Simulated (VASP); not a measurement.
# WS2 in VASP: single point with PBEsol+D4

Aim: the single point of WS2 with PBEsol+D4.

All numbers are computed with VASP 6.6.1; they aren't measurements. Logs are shortened: lines on timing, memory, paths and dates and some standing lists are left out, and cuts for length are marked.

**1. The cell of the first run**

The cell holds a sheet with vacuum, 3 atoms: a = 3.131 Å, b = 3.131 Å, c = 30.080 Å, α = 90.00°, β = 90.00°, γ = 120.00°.

**2. Single point, PBEsol+D4**

INCAR reads:

```
PREC = Accurate
ENCUT = 400
EDIFF = 1E-6
ISMEAR = 0
SIGMA = 0.03
LREAL = F
LASPH = T
NELM = 120
ALGO = Normal
ISIF = 2
LWAVE = F
LCHARG = T
LDIPOL = T
IDIPOL = 3
DIPOL = 0.5 0.5 0.285
GGA = PS
IVDW = 13
LELF = T
LVHAR = T
LVACPOTAV = T
NBANDS = 20
GGA_COMPAT = F
NELMDL = -8
```

KPOINTS reads:

```
regular mesh
0
Gamma
  12 12 1
```

POSCAR reads:

```
WS2
1.0
    3.1307380353      0.0000000000      0.0000000000
   -1.5653690177      2.7112986712      0.0000000000
    0.0000000000      0.0000000000     30.0800000023
S W
2 1
Direct
    0.6666666667      0.3333333333      0.2326980184
    0.6666666667      0.3333333333      0.3371158113
    0.3333333333      0.6666666667      0.2849069149
```

Potentials or basis: VASP PAW PBE potentials, release 64 (S, W_sv).

Command:

```bash
$ cat potpaw_PBE.64/S/POTCAR potpaw_PBE.64/W_sv/POTCAR > POTCAR
$ mpirun -np 1 vasp_std > vasp.out
```

OUTCAR:

```text
PREC = Accurate
   ENCUT = 400
   EDIFF = 1E-6
   ISMEAR = 0
   LREAL = F
   LASPH = T
   NELM = 120
   ISIF = 2
   GGA = PS
   IVDW = 13
   NELMDL = -8

 ion  position               nearest neighbor table
   1  0.667  0.333  0.233-   3 2.39   3 2.39   3 2.39
   2  0.667  0.333  0.337-   3 2.39   3 2.39   3 2.39
   3  0.333  0.667  0.285-   2 2.39   2 2.39   2 2.39   1 2.39   1 2.39   1 2.39

  LATTYP: Found a hexagonal cell.
 ALAT       =     3.1307380353
 C/A-ratio  =     9.6079581438

  Lattice vectors:

 A1 = (   3.1307380353,   0.0000000000,   0.0000000000)
 A2 = (  -1.5653690177,   2.7112986712,   0.0000000000)
 A3 = (   0.0000000000,   0.0000000000,  30.0800000023)

Analysis of symmetry for initial positions (statically):
=====================================================================
 Subroutine PRICEL returns:
 Original cell was already a primitive cell.

 Routine SETGRP: Setting up the symmetry group for a
 hexagonal supercell.

 Subroutine GETGRP returns: Found 12 space group operations
 (whereof  6 operations were pure point group operations)
 out of a pool of 24 trial point group operations.

The static configuration has the point symmetry C_3v.
 The point group associated with its full space group is D_3h.

Analysis of symmetry for dynamics (positions and initial velocities):
=====================================================================
 Subroutine PRICEL returns:
 Original cell was already a primitive cell.

 Routine SETGRP: Setting up the symmetry group for a
 hexagonal supercell.

 Subroutine GETGRP returns: Found 12 space group operations
 (whereof  6 operations were pure point group operations)
 out of a pool of 24 trial point group operations.

The dynamic configuration has the point symmetry C_3v.
 The point group associated with its full space group is D_3h.

 Subroutine INISYM returns: Found 12 space group operations
 (whereof  6 operations are pure point group operations),
 and found     1 'primitive' translations

----------------------------------------------------------------------------------------

                                     Primitive cell

  volume of cell :     255.3300

  direct lattice vectors                    reciprocal lattice vectors
     3.130738035  0.000000000  0.000000000     0.319413502  0.184413471  0.000000000
    -1.565369018  2.711298671  0.000000000     0.000000000  0.368826943  0.000000000
     0.000000000  0.000000000 30.080000002     0.000000000  0.000000000  0.033244681

  length of vectors
     3.130738035  3.130738035 30.080000002     0.368826943  0.368826943  0.033244681

  position of ions in fractional coordinates (direct lattice)
     0.666666667  0.333333333  0.232698018
     0.666666667  0.333333333  0.337115811
     0.333333333  0.666666667  0.284906915

  ion indices of the primitive-cell ions
   primitive index   ion index
                 1           1
                 2           2
                 3           3

----------------------------------------------------------------------------------------

 KPOINTS: regular mesh

Automatic generation of k-mesh.
 Grid dimensions read from file:
 generate k-points for:   12   12    1

 Generating k-lattice:

  Cartesian coordinates                     Fractional coordinates (reciprocal lattice)
     0.026617792  0.015367789  0.000000000     0.083333333  0.000000000  0.000000000
     0.000000000  0.030735579  0.000000000     0.000000000  0.083333333  0.000000000
     0.000000000  0.000000000  0.033244681     0.000000000  0.000000000  1.000000000

  Length of vectors
     0.030735579  0.030735579  0.033244681

  Shift w.r.t. Gamma in fractional coordinates (k-lattice)
     0.000000000  0.000000000  0.000000000

 Subroutine IBZKPT returns following result:
 ===========================================

 Found     19 irreducible k-points:

 Following reciprocal coordinates:
            Coordinates               Weight
  0.000000  0.000000  0.000000      1.000000
  0.083333  0.000000  0.000000      6.000000
  0.166667  0.000000  0.000000      6.000000
  0.250000  0.000000  0.000000      6.000000
  0.333333  0.000000  0.000000      6.000000
  0.416667  0.000000  0.000000      6.000000
[... 11 lines left out ...]
  0.333333  0.250000  0.000000     12.000000
  0.333333  0.333333  0.000000      2.000000
   k-points           NKPTS =     19   k-points in BZ     NKDIM =     19   number of bands    NBANDS=     20
   number of dos      NEDOS =    301   number of ions     NIONS =      3
   total plane-waves  NPLWV =  78400
   dimension x,y,z NGX =    20 NGY =   20 NGZ =  196
   dimension x,y,z NGXF=    40 NGYF=   40 NGZF=  392
   ions per type =               2   1
   NGX,Y,Z   is equivalent  to a cutoff of  10.62, 10.62, 10.83 a.u.
   NGXF,Y,Z  is equivalent  to a cutoff of  21.24, 21.24, 21.67 a.u.
 SYSTEM =  unknown system
   PREC   = accura    normal or accurate (medium, high low for compatibility)
   ISTART =      0    job   : 0-new  1-cont  2-samecut
   ICHARG =      2    charge: 1-file 2-atom 10-const
   ISPIN  =      1    spin polarized calculation?
   LNONCOLLINEAR =      F non collinear calculations
   LSORBIT =      F    spin-orbit coupling
   LASPH  =      T    aspherical Exc in radial PAW
   ENCUT  =  400.0 eV  29.40 Ry    5.42 a.u.   5.11  5.11 49.05*2*pi/ulx,y,z
   NELM   =    120;   NELMIN=  2; NELMDL= -8     # of ELM steps
   EDIFF  = 0.1E-05   stopping-criterion for ELM
   LREAL  =      F    real-space projection
   EDIFFG = 0.1E-04   stopping-criterion for IOM
   NSW    =      0    number of steps for IOM
   IBRION =     -1    ionic relax: 0-MD 1-quasi-New 2-CG
   NFREE  =      0    steps in history (QN), initial steepest desc. (CG)
   ISIF   =      2    stress and relaxation
   ISYM   =      2    0-nonsym 1-usesym 2-fastsym
   POTIM  = 0.5000    time-step for ionic-motion
   TEBEG  =    0.0;   TEEND  =   0.0 temperature during run
   PSTRESS=    0.0 pullay stress
   NELECT =      26.0000    total number of electrons
   NUPDOWN=      -1.0000    fix difference up-down
   EMIN   =  10.00;   EMAX   =-10.00  energy-range for DOS
   EFERMI =   0.00;   METHOD = LEGACY
   ISMEAR =     0;   SIGMA  =   0.03  broadening in eV -4-tet -1-fermi 0-gaus
   EFERMI_NEDOS =   21; number of points for ismear=-14 and -15
   IALGO  =     38    algorithm
   IMIX   =      4    mixing-type and parameters
     AMIX     =   0.40;   BMIX     =  1.00
     AMIX_MAG =   1.60;   BMIX_MAG =  1.00
  volume/ion in A,a.u.               =      85.11       574.35
  Fermi-wavevector in a.u.,A,eV,Ry     =   0.764479  1.444655  7.951618  0.584427
  Thomas-Fermi vector in A             =   1.864389
   LORBIT       =      0    0 simple, 1 ext, 2 COOP (PROOUT), +10 PAW based schemes
   GGA     = PS    functional components
   LHFCALC =     F    Hartree Fock is set to
   AEXX    =    0.0000 exact exchange contribution
   IVDW    =    13    specifies the selected vdW correction
   LEPSILON=     F    determine dielectric tensor
   LRPA    =     F    only Hartree local field effects (RPA)
 non-spin polarized calculation
 Gauss-broadening in eV      SIGMA  =   0.03
  energy-cutoff  :      400.00
  volume of cell :      255.33
 maximum number of plane-waves:      4669
   NGX = 11   NGY = 11   NGZ = 99

 dipolmoment           0.000000      0.000000     -0.000027 electrons x Angstroem

 number of electron      26.0000004 magnetization

 dipolmoment           0.000000      0.000000      0.000005 electrons x Angstroem

 Free energy of the ion-electron system (eV)
  ---------------------------------------------------
  ext. energy  EPLUGINS =         0.00000000
  ---------------------------------------------------
  free energy    TOTEN  =       -25.24462702 eV

  energy without entropy =      -25.24462702  energy(sigma->0) =      -25.24462702

 E-fermi :  -2.9115     XC(G=0):  -2.6307

 val. band max:       -3.0970742336   @ k =   0.3333   0.3333   0.0000
 cond. band min:      -1.0950799833   @ k =   0.1667   0.1667   0.0000
 fundamental gap:      2.0019942503
 Fermi energy:        -2.9114848476

 k-point     1 :       0.0000    0.0000    0.0000
  band No.  band energies     occupation
      1     -76.9842      2.00000
      2     -41.2751      2.00000
      3     -41.0624      2.00000
      4     -41.0624      2.00000
      5     -18.0436      2.00000
      6     -16.3487      2.00000
[... 12 lines left out ...]
     19       2.2890      0.00000
     20       2.5665      0.00000

 k-point     2 :       0.0833    0.0000    0.0000
  band No.  band energies     occupation
      1     -76.9827      2.00000
      2     -41.2701      2.00000
      3     -41.0899      2.00000
      4     -41.0687      2.00000
      5     -17.9202      2.00000
      6     -16.3027      2.00000
[... 12 lines left out ...]
     19       2.4319      0.00000
     20       2.7778      0.00000

 k-point     3 :       0.1667    0.0000    0.0000
  band No.  band energies     occupation
      1     -76.9788      2.00000
      2     -41.2565      2.00000
      3     -41.1645      2.00000
      4     -41.0860      2.00000
      5     -17.5681      2.00000
      6     -16.1719      2.00000
[... 12 lines left out ...]
     19       2.8480      0.00000
     20       3.2213      0.00000

 k-point     4 :       0.2500    0.0000    0.0000
  band No.  band energies     occupation
      1     -76.9734      2.00000
      2     -41.2649      2.00000
      3     -41.2378      2.00000
      4     -41.1096      2.00000
      5     -17.0430      2.00000
      6     -15.9789      2.00000
[... 314 lines left out ...]
 k-point    18 :       0.3333    0.2500    0.0000
  band No.  band energies     occupation
      1     -76.9608      2.00000
      2     -41.3922      2.00000
      3     -41.2727      2.00000
      4     -41.1933      2.00000
      5     -15.4686      2.00000
      6     -15.3815      2.00000
[... 12 lines left out ...]
     19       4.7645      0.00000
     20       6.1023      0.00000

 k-point    19 :       0.3333    0.3333    0.0000
  band No.  band energies     occupation
      1     -76.9600      2.00000
      2     -41.3603      2.00000
      3     -41.3214      2.00000
      4     -41.1908      2.00000
      5     -15.3638      2.00000
      6     -15.3331      2.00000
[... 12 lines left out ...]
     19       4.1461      0.00000
     20       6.2825      0.00000

------------------------ aborting loop because EDIFF is reached ----------------------------------------

  DFT-D4 for vdW energy calculation

  Edisp (eV):   -0.52481

  FORCE on cell =-STRESS in cart. coord.  units (eV):
  Direction    XX          YY          ZZ          XY          YZ          ZX
  --------------------------------------------------------------------------------------
  -------------------------------------------------------------------------------------
  Total       0.03401     0.03401     0.03554    -0.00000     0.00000     0.00000
  in kB       0.21342     0.21342     0.22301    -0.00000     0.00000     0.00000
  external pressure =        0.22 kB  Pullay stress =        0.00 kB

 VOLUME and BASIS-vectors are now :
 -----------------------------------------------------------------------------
  energy-cutoff  :      400.00
  volume of cell :      255.33
      direct lattice vectors                 reciprocal lattice vectors
     3.130738035  0.000000000  0.000000000     0.319413502  0.184413471  0.000000000
    -1.565369018  2.711298671  0.000000000     0.000000000  0.368826943  0.000000000
     0.000000000  0.000000000 30.080000002     0.000000000  0.000000000  0.033244681

 POSITION                                       TOTAL-FORCE (eV/Angst)
 -----------------------------------------------------------------------------------
      1.56537      0.90377      6.99956        -0.000000      0.000000     -0.016780
      1.56537      0.90377     10.14044        -0.000000      0.000000      0.016780
     -0.00000      1.80753      8.57000         0.000000     -0.000000     -0.000000
 -----------------------------------------------------------------------------------
    total drift:                                0.000001     -0.000000      0.000240

  FREE ENERGIE OF THE ION-ELECTRON SYSTEM (eV)
  ---------------------------------------------------
  free  energy   TOTEN  =       -25.7694355800 eV

  energy  without entropy=      -25.7694355800  energy(sigma->0) =      -25.76943558

 vacuum level on the upper side and lower side of the slab         2.590         2.590
```

Wall time 2.5 min (1 thread of Intel Xeon 8481C, shared host); peak memory 0.27 GiB.

What came out:

```yaml
Free_energy: -25.7694 eV
Largest_force: 0.017 eV/Å
Band_gap_on_the_k_mesh: 2.00 eV (least direct gap 2.01 eV)
Dispersion_energy_per_atom: -0.175 eV
```

Forces on the atoms (eV/Å):
```
S    0.000  0.000 -0.017
S    0.000  0.000  0.017
W    0.000  0.000  0.000
```

Caveat: the PAW data sets were made with another functional, which shifts forces and pressure a little; spin-orbit coupling is left out, which moves the levels of the heavy elements.
